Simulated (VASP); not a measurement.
Set up this calculation in VASP 6.6.1, as the native input.

- Task: single point
- Functional: PBE
- Potentials or basis: VASP PAW PBE potentials, release 64 (In_d, Ga_d, As)
- Cutoff: 500 eV
- k mesh: 4 × 4 × 2
- Occupations: gaussian, width 0.2 eV
- Spin: no spin polarisation
- Dipole correction: no
- Further INCAR settings: ALGO = Normal; EDIFF = 1e-06; NBANDS = 50

The structure of In2Ga3As3 lies in POSCAR:

```
In2Ga3As3
1.0
    4.2079718274      0.0000000000      0.0000000000
    0.0000000000      4.2079718274      0.0000000000
    0.0000000000      0.0000000000      9.8770737650
In Ga As
2 3 3
Direct
    0.5000000000      0.0000000000      0.7488381878
    0.0000000000      0.5000000000      0.2511618122
    0.0000000000      0.5000000000      0.7544535732
    0.5000000000      0.0000000000      0.2455464268
    0.5000000000      0.5000000000      0.0000000000
    0.0000000000      0.0000000000      0.5000000000
    0.0000000000      0.0000000000      0.0000000000
    0.5000000000      0.5000000000      0.5000000000
```

The cell was generated, and may not be a known phase.

These files were run (other wordings do the same):

INCAR

```
PREC = Accurate ; ENCUT = 500
EDIFF = 1E-6 ; ISMEAR = 0
SIGMA = 0.2 ; LREAL = F
LASPH = T ; NELM = 120
ALGO = Normal ; ISIF = 2
LWAVE = F ; LCHARG = F
GGA = PE ; NBANDS = 50
GGA_COMPAT = F
```

KPOINTS

```
Automatic mesh
0
Gamma
  4 4 2
```

Potentials or basis: VASP PAW PBE potentials, release 64 (In_d, Ga_d, As).

Command:

```sh
$ cat potpaw_PBE.64/In_d/POTCAR potpaw_PBE.64/Ga_d/POTCAR potpaw_PBE.64/As/POTCAR > POTCAR
$ mpirun -np 1 vasp_std > vasp.out
```

Results of the run:

```
Pressure               : -0.4 GPa
Largest force          : 0.058 eV/Å
Band gap on the k mesh : zero (bands 40 and 41 overlap by 3.09 eV)
```

Caveat: the k points lie up to 0.37 Å⁻¹ apart, too coarse for converged energies and pressures of a metal; spin-orbit coupling is left out, which moves the levels of the heavy elements.

Wall time 120 s on 1 thread of Intel Xeon 8481C (shared host), peak memory 0.3 GiB.
